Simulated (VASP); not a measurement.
# SnO (P4/nmm) in VASP: notebook, part 3 of 3

VASP 6.6.1. The steps go on from the part before.

### Step 4. Single point, PBEsol-based screened hybrid with 25 % exact exchange

The input, POSCAR:

```
SnO
1.0
    3.8136952200      0.0000000000      0.0000000000
    0.0000000000      3.8136952200      0.0000000000
    0.0000000000      0.0000000000      4.8869133000
Sn O
2 2
Direct
    0.5000000000      0.0000000000      0.7646261400
    0.0000000000      0.5000000000      0.2353738600
    0.0000000000      0.0000000000      0.0000000000
    0.5000000000      0.5000000000      0.0000000000
```

The input, INCAR.step1:

```
PREC = Accurate
ENCUT = 520
EDIFF = 1E-5
ISMEAR = -1
SIGMA = 0.05
LREAL = F
LASPH = T
NELM = 80
ALGO = Normal
ISIF = 2
LWAVE = T
LCHARG = F
NBANDS = 28
GGA = PE
```

The input, INCAR.step2:

```
PREC = Accurate
ENCUT = 520
EDIFF = 1E-7
ISMEAR = -1
SIGMA = 0.05
LREAL = F
LASPH = T
NELM = 80
ALGO = Normal
ISIF = 2
LWAVE = F
LCHARG = F
GGA = PS
LHFCALC = T
AEXX = 0.25
HFSCREEN = 0.207
PRECFOCK = Normal
NBANDS = 28
ISTART = 1
```

The input, KPOINTS:

```
regular mesh
0
Gamma
  4 4 3
```

Potentials or basis: VASP PAW PBE potentials, release 64 (Sn_d, O).

On the command line:

```console
$ cat potpaw_PBE.64/Sn_d/POTCAR potpaw_PBE.64/O/POTCAR > POTCAR
$ cp INCAR.step1 INCAR
$ mpirun -np 1 vasp_std > vasp.out
$ cp INCAR.step2 INCAR
$ mpirun -np 1 vasp_std > vasp.out
```

OUTCAR:

```text
PREC = Accurate
   ENCUT = 520
   EDIFF = 1E-7
   ISMEAR = -1
   LREAL = F
   LASPH = T
   NELM = 80
   ISIF = 2
   GGA = PS
   LHFCALC = T
   AEXX = 0.25
   HFSCREEN = 0.207
   PRECFOCK = Normal
   ISTART = 1

 ion  position               nearest neighbor table
   1  0.500  0.000  0.765-   3 2.23   4 2.23   4 2.23   3 2.23   2 3.54   2 3.54   2 3.54   2 3.54
                             2 3.74   2 3.74   2 3.74   2 3.74
   2  0.000  0.500  0.235-   3 2.23   4 2.23   3 2.23   4 2.23   1 3.54   1 3.54   1 3.54   1 3.54
                             1 3.74   1 3.74   1 3.74   1 3.74
   3  0.000  0.000  0.000-   1 2.23   2 2.23   2 2.23   1 2.23
   4  0.500  0.500  0.000-   1 2.23   2 2.23   1 2.23   2 2.23

  LATTYP: Found a simple tetragonal cell.
 ALAT       =     3.8136952200
 C/A-ratio  =     1.2814116016

  Lattice vectors:

 A1 = (   3.8136952200,   0.0000000000,   0.0000000000)
 A2 = (   0.0000000000,   3.8136952200,   0.0000000000)
 A3 = (   0.0000000000,   0.0000000000,   4.8869133000)

Analysis of symmetry for initial positions (statically):
=====================================================================
 Subroutine PRICEL returns:
 Original cell was already a primitive cell.

 Routine SETGRP: Setting up the symmetry group for a
 simple tetragonal supercell.

 Subroutine GETGRP returns: Found 16 space group operations
 (whereof  8 operations were pure point group operations)
 out of a pool of 16 trial point group operations.

The static configuration has the point symmetry D_2d.
 The point group associated with its full space group is D_4h.

Analysis of symmetry for dynamics (positions and initial velocities):
=====================================================================
 Subroutine PRICEL returns:
 Original cell was already a primitive cell.

 Routine SETGRP: Setting up the symmetry group for a
 simple tetragonal supercell.

 Subroutine GETGRP returns: Found 16 space group operations
 (whereof  8 operations were pure point group operations)
 out of a pool of 16 trial point group operations.

The dynamic configuration has the point symmetry D_2d.
 The point group associated with its full space group is D_4h.

 Subroutine INISYM returns: Found 16 space group operations
 (whereof  8 operations are pure point group operations),
 and found     1 'primitive' translations

----------------------------------------------------------------------------------------

                                     Primitive cell

  volume of cell :      71.0766

  direct lattice vectors                    reciprocal lattice vectors
     3.813695220  0.000000000  0.000000000     0.262212878  0.000000000  0.000000000
     0.000000000  3.813695220  0.000000000     0.000000000  0.262212878  0.000000000
[... 45 lines left out ...]
            Coordinates               Weight
  0.000000  0.000000  0.000000      1.000000
  0.250000  0.000000  0.000000      4.000000
  0.500000  0.000000  0.000000      2.000000
  0.250000  0.250000  0.000000      4.000000
  0.500000  0.250000  0.000000      4.000000
  0.500000  0.500000  0.000000      1.000000
  0.000000  0.000000  0.333333      2.000000
  0.250000  0.000000  0.333333      8.000000
  0.500000  0.000000  0.333333      4.000000
  0.250000  0.250000  0.333333      8.000000
  0.500000  0.250000  0.333333      8.000000
  0.500000  0.500000  0.333333      2.000000
   k-points           NKPTS =     12   k-points in BZ     NKDIM =     48   number of bands    NBANDS=     28
   number of dos      NEDOS =    301   number of ions     NIONS =      4
   total plane-waves  NPLWV =  28224
   dimension x,y,z NGX =    28 NGY =   28 NGZ =   36
   dimension x,y,z NGXF=    56 NGYF=   56 NGZF=   72
   ions per type =               2   2
   NGX,Y,Z   is equivalent  to a cutoff of  12.21, 12.21, 12.25 a.u.
   NGXF,Y,Z  is equivalent  to a cutoff of  24.41, 24.41, 24.49 a.u.
 SYSTEM =  unknown system
   PREC   = accura    normal or accurate (medium, high low for compatibility)
   ISTART =      1    job   : 0-new  1-cont  2-samecut
   ICHARG =      0    charge: 1-file 2-atom 10-const
   ISPIN  =      1    spin polarized calculation?
   LNONCOLLINEAR =      F non collinear calculations
   LSORBIT =      F    spin-orbit coupling
   LASPH  =      T    aspherical Exc in radial PAW
   ENCUT  =  520.0 eV  38.22 Ry    6.18 a.u.   7.09  7.09  9.09*2*pi/ulx,y,z
   NELM   =     80;   NELMIN=  2; NELMDL=  0     # of ELM steps
   EDIFF  = 0.1E-06   stopping-criterion for ELM
   LREAL  =      F    real-space projection
   EDIFFG = 0.1E-05   stopping-criterion for IOM
   NSW    =      0    number of steps for IOM
   IBRION =     -1    ionic relax: 0-MD 1-quasi-New 2-CG
   NFREE  =      0    steps in history (QN), initial steepest desc. (CG)
   ISIF   =      2    stress and relaxation
   ISYM   =      3    0-nonsym 1-usesym 2-fastsym
   POTIM  = 0.5000    time-step for ionic-motion
   TEBEG  =    0.0;   TEEND  =   0.0 temperature during run
   PSTRESS=    0.0 pullay stress
   NELECT =      40.0000    total number of electrons
   NUPDOWN=      -1.0000    fix difference up-down
   EMIN   =  10.00;   EMAX   =-10.00  energy-range for DOS
   EFERMI =   0.00;   METHOD = LEGACY
   ISMEAR =    -1;   SIGMA  =   0.05  broadening in eV -4-tet -1-fermi 0-gaus
   EFERMI_NEDOS =   21; number of points for ismear=-14 and -15
   IALGO  =     38    algorithm
   IMIX   =      1    mixing-type and parameters
     AMIX     =   0.40;   BMIX     =  1.00
     AMIX_MAG =   1.60;   BMIX_MAG =  1.00
  volume/ion in A,a.u.               =      17.77       119.91
  Fermi-wavevector in a.u.,A,eV,Ry     =   1.351614  2.554180 24.855939  1.826860
  Thomas-Fermi vector in A             =   2.479021
   LORBIT       =      0    0 simple, 1 ext, 2 COOP (PROOUT), +10 PAW based schemes
   GGA     = PS    functional components
   LHFCALC =     T    Hartree Fock is set to
   PRECFOCK=normal    Normal, Fast or Accurate (Low or Medium for compatibility)
   ENCUT4O =  -1.0   cutoff for four orbital integrals eV
   NKREDX  =     1    reduce k-point grid by
   NKREDY  =     1    reduce k-point grid by
   NKREDZ  =     1    reduce k-point grid by
   AEXX    =    0.2500 exact exchange contribution
   HFSCREEN=    0.2070 screening length (either q_TF or 0.3 A-1)
   HFSCREENC=   0.2070 screening length for correlation (either q_TF or 0.3 A-1)
   ENCUTFOCK=  -1.0 apply spherical cutoff to Coloumb kernel
   IVDW    =     0    specifies the selected vdW correction
   LEPSILON=     F    determine dielectric tensor
   LRPA    =     F    only Hartree local field effects (RPA)
 non-spin polarized calculation
  energy-cutoff  :      520.00
  volume of cell :       71.08
 maximum number of plane-waves:      1926
  NGX = 24; NGY = 24; NGZ = 28

 number of electron      39.9999978 magnetization

 Free energy of the ion-electron system (eV)
  ---------------------------------------------------
  ext. energy  EPLUGINS =         0.00000000
  ---------------------------------------------------
  free energy    TOTEN  =       -29.08890651 eV

  energy without entropy =      -29.08871246  energy(sigma->0) =      -29.08880948

 E-fermi :   6.8782     XC(G=0):  -8.5732

 val. band max:        6.6336480244   @ k =   0.0000   0.0000   0.0000
 cond. band min:       7.1575469863   @ k =   0.5000   0.5000   0.0000
 fundamental gap:      0.5238989619
 Fermi energy:         6.8781754947

 k-point     1 :       0.0000    0.0000    0.0000
  band No.  band energies     occupation
      1     -17.5798      2.00000
      2     -17.0699      2.00000
      3     -17.0548      2.00000
      4     -17.0548      2.00000
      5     -16.9985      2.00000
      6     -16.9864      2.00000
[... 361 lines left out ...]
     27      16.7335      0.00000
     28      16.7335      0.00000

------------------------ aborting loop because EDIFF is reached ----------------------------------------

  FORCE on cell =-STRESS in cart. coord.  units (eV):
  Direction    XX          YY          ZZ          XY          YZ          ZX
  --------------------------------------------------------------------------------------
  -------------------------------------------------------------------------------------
  Total       -1.5972667     -1.5972667     -1.1252335      0.0000000      0.0000000      0.0000000
  in kB      -36.0048841    -36.0048841    -25.3645204      0.0000000      0.0000000      0.0000000
  external PRESSURE =     -32.4580962 kB  Pullay stress =       0.0000000 kB

 VOLUME and BASIS-vectors are now :
 -----------------------------------------------------------------------------
  energy-cutoff  :      520.00
  volume of cell :       71.08
      direct lattice vectors                 reciprocal lattice vectors
     3.813695220  0.000000000  0.000000000     0.262212878  0.000000000  0.000000000
     0.000000000  3.813695220  0.000000000     0.000000000  0.262212878  0.000000000
     0.000000000  0.000000000  4.886913300     0.000000000  0.000000000  0.204628144

 POSITION                                       TOTAL-FORCE (eV/Angst)
 -----------------------------------------------------------------------------------
      1.90685      0.00000      3.73666        -0.000000      0.000000      0.352238
      0.00000      1.90685      1.15025        -0.000000     -0.000000     -0.352238
      0.00000      0.00000      0.00000        -0.000000      0.000000      0.000000
      1.90685      1.90685      0.00000         0.000000      0.000000      0.000000
 -----------------------------------------------------------------------------------
    total drift:                               -0.000001      0.000001      0.000002

  FREE ENERGIE OF THE ION-ELECTRON SYSTEM (eV)
  ---------------------------------------------------
  free  energy   TOTEN  =       -29.0889065119 eV

  energy  without entropy=      -29.0887124577  energy(sigma->0) =      -29.08880948
```

It took 35 min on 1 thread of Intel Xeon Platinum 8488C (Sapphire Rapids), shared host; peak memory 0.31 GiB.

What came out:

| Item | Value |
| --- | --- |
| Free energy | -29.0889 eV |
| Pressure | -3.2 GPa |
| Largest force | 0.352 eV/Å |
| Band gap on the k mesh | 0.52 eV (least direct gap 2.67 eV) |

Forces on the atoms (eV/Å):
```
Sn   0.000  0.000  0.352
Sn   0.000  0.000 -0.352
O    0.000  0.000  0.000
O    0.000  0.000  0.000
```

Caveat: the k points lie up to 0.43 Å⁻¹ apart; the PAW data sets were made with another functional, which shifts forces and pressure a little; spin-orbit coupling is left out, which moves the levels of the heavy elements. A k mesh can miss the band edges.

### Step 5. Single point, r2SCAN-based global hybrid with 35 % exact exchange

POSCAR is that of step 4.

The input, INCAR.step1:

```
SYSTEM = SnO
  ALGO = Normal
  EDIFF = 1E-5
  ENCUT = 520
  GGA = PE
  ISIF = 2
  ISMEAR = -1
  LASPH = .True.
  LCHARG = .False.
  LREAL = .False.
  LWAVE = .True.
  NBANDS = 28
  NELM = 80
  PREC = Accurate
  SIGMA = 0.05
```

The input, INCAR.step2:

```
SYSTEM = SnO
  AEXX = 0.35
  ALGO = Normal
  EDIFF = 1E-6
  ENCUT = 520
  ISIF = 2
  ISMEAR = -1
  ISTART = 1
  LASPH = .True.
  LCHARG = .False.
  LHFCALC = .True.
  LMIXTAU = .True.
  LREAL = .False.
  LWAVE = .False.
  METAGGA = R2SCAN
  NBANDS = 28
  NELM = 80
  PREC = Accurate
  PRECFOCK = Normal
  SIGMA = 0.05
```

The input, KPOINTS:

```
k-points
0
Gamma
  4 4 3
  0 0 0
```

On the command line:

```console
$ cat potpaw_PBE.64/Sn_d/POTCAR potpaw_PBE.64/O/POTCAR > POTCAR
$ cp INCAR.step1 INCAR
$ mpirun -np 1 vasp_std > vasp.out
$ cp INCAR.step2 INCAR
$ mpirun -np 1 vasp_std > vasp.out
```

Run time: 51 min. Hardware: 1 thread of Oxide Virtual Turin-like, shared host; peak memory 0.18 GiB.

It converged, with:

```yaml
Free_energy: -62.2264 eV
Pressure: -3.7 GPa
Largest_force: 0.555 eV/Å
Band_gap_on_the_k_mesh: 1.77 eV (least direct gap 4.21 eV)
```

Forces on the atoms (eV/Å):
```
Sn   0.000  0.000  0.555
Sn   0.000  0.000 -0.555
O    0.000  0.000  0.000
O    0.000  0.000  0.000
```

Stress tensor (GPa, compression positive):
```
-4.17  0.00  0.00
 0.00 -4.17  0.00
 0.00  0.00 -2.67
```

Levels at points of the mesh, in eV from the valence-band top:
| k point | band 17 | band 18 | band 19 | band 20 | band 21 | band 22 | band 23 | band 24 |
| --- | --- | --- | --- | --- | --- | --- | --- | --- |
| (0.00, 0.00, 0.00) | -5.01 | -4.68 | -4.68 | 0.00 | 4.21 | 6.35 | 6.86 | 6.86 |
| (0.50, 0.00, 0.00) | -6.54 | -6.54 | -3.53 | -3.53 | 5.27 | 5.27 | 8.37 | 8.37 |
| (0.50, 0.50, 0.00) | -3.95 | -3.95 | -2.48 | -2.48 | 1.77 | 1.77 | 6.51 | 6.51 |

Caveat: the k points lie up to 0.43 Å⁻¹ apart; the PAW data sets were made with another functional, which shifts forces and pressure a little; spin-orbit coupling is left out, which moves the levels of the heavy elements.

### Step 6. Overview

```tsv
task	level	cell	k mesh	cutoff (eV)	grid for exact exchange (PRECFOCK)	share of exact exchange	screening parameter	gap on the mesh (eV)	pressure (GPa)	relaxed volume (Å³/atom)	largest force (eV/Å)
relaxation of cell and atoms	BLYP+D3(BJ)	relaxed	7 × 7 × 6	600	-	-	-	0.55	0.0	17.97	-
relaxation of cell and atoms	BLYP+D4	relaxed	7 × 7 × 6	600	-	-	-	0.61	0.0	18.18	0.01
single point	PBEsol-based screened hybrid with 25 % exact exchange	as given	4 × 4 × 3	520	Normal	0.25	0.207 1/Å	0.52	-3.2	-	0.35
single point	r2SCAN-based global hybrid with 35 % exact exchange	as given	4 × 4 × 3	520	Normal	0.35	-	1.77	-3.7	-	0.55
```

Alike in all rows: potentials or basis VASP PAW PBE potentials, release 64 (Sn_d, O); no spin polarisation; smearing fermi-dirac 0.05 eV.

Caveats: some runs use coarse meshes; the PAW data sets were made with another functional, which shifts forces and pressure a little; spin-orbit coupling is left out, which moves the levels of the heavy elements; semilocal functionals underestimate gaps, and a narrow one can read as zero (at least some runs).

Absolute energies hang on the potentials; compare differences alone.
